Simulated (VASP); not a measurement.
Input of a VASP 6.6.1 run:

Contents of INCAR:

```
SYSTEM = Th2Te3
  PREC = Accurate
  ENCUT = 520
  EDIFF = 1E-7
  ISMEAR = 0
  SIGMA = 0.05
  LREAL = .False.
  LASPH = .True.
  NELM = 100
  ALGO = Normal
  ISIF = 2
  LWAVE = .False.
  LCHARG = .False.
  GGA = PS
  NBANDS = 29
```

The input KPOINTS:

```
Automatic mesh
0
Gamma
  4 4 4
  0 0 0
```

The input POSCAR:

```
Th2Te3
1.0
    4.3989297364      0.0000000000      0.0000000000
   -2.1994648682      3.8095849012      0.0000000000
    0.0000000000      0.0000000000     10.9847683463
Th Te
2 3
Direct
    0.3333333333      0.6666666667      0.1712976275
    0.6666666667      0.3333333333      0.8287023725
    0.0000000000      0.0000000000      0.0000000000
    0.3333333333      0.6666666667      0.6665851057
    0.6666666667      0.3333333333      0.3334148943
```

Potentials or basis: VASP PAW PBE potentials, release 64 (Th, Te).

Launch:

```bash
$ cat potpaw_PBE.64/Th/POTCAR potpaw_PBE.64/Te/POTCAR > POTCAR
$ mpirun -np 1 vasp_std > vasp.out
```

Predict the largest force.

0.022 eV/Å.

What does it give for the band gap on the k mesh?

0.10 eV.

Forces on the atoms (eV/Å):
```
Th   0.000  0.000 -0.010
Th   0.000  0.000  0.010
Te   0.000  0.000  0.000
Te   0.000  0.000 -0.022
Te   0.000  0.000  0.022
```

Caveat: the PAW data sets were made with another functional, which shifts forces and pressure a little; spin-orbit coupling is left out, which moves the levels of the heavy elements. A k mesh can miss the band edges.

Cost: the PBEsol single point behind this (5 atoms in its input) took 61 s on one MPI rank of Intel Xeon 6975P-C (Granite Rapids). The host was shared with other jobs, which can slow a run.
